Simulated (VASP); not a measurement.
A run of VASP 6.6.1:

Contents of INCAR:

```
ALGO = Normal ; EDIFF = 1E-6
ENCUT = 840 ; GGA = PE
GGA_COMPAT = False ; ISIF = 2
ISMEAR = 0 ; IVDW = 12
LASPH = True ; LCHARG = False
LREAL = False ; LWAVE = False
NBANDS = 15 ; NELM = 120
PREC = Accurate ; SIGMA = 0.1
```

Contents of KPOINTS:

```
k-points
0
Gamma
  8 8 8
```

POSCAR

```
MgO
1.0
    0.0000000000      2.0970013100      2.0970013100
    2.0970013100      0.0000000000      2.0970013100
    2.0970013100      2.0970013100      0.0000000000
Mg O
1 1
Direct
    0.0000000000      0.0000000000      0.0000000000
    0.5000000000      0.5000000000      0.5000000000
```

Potentials or basis: VASP PAW PBE potentials, release 64 (Mg_sv, O).

Run with:

```sh
$ cat potpaw_PBE.64/Mg_sv/POTCAR potpaw_PBE.64/O/POTCAR > POTCAR
$ mpirun -np 1 vasp_std > vasp.out
```

Hardware: 1 thread of Intel(R) Xeon(R) Platinum 8259CL CPU @ 2.50GHz (Skylake/Cascade Lake), on a shared host.

Q: Estimate the wall time of this run.

A: It took 16 s on 1 thread of Intel(R) Xeon(R) Platinum 8259CL CPU @ 2.50GHz (Skylake/Cascade Lake), with other jobs on the host, peak memory 0.17 GiB. Counts: scf iterations 12, k points 29.
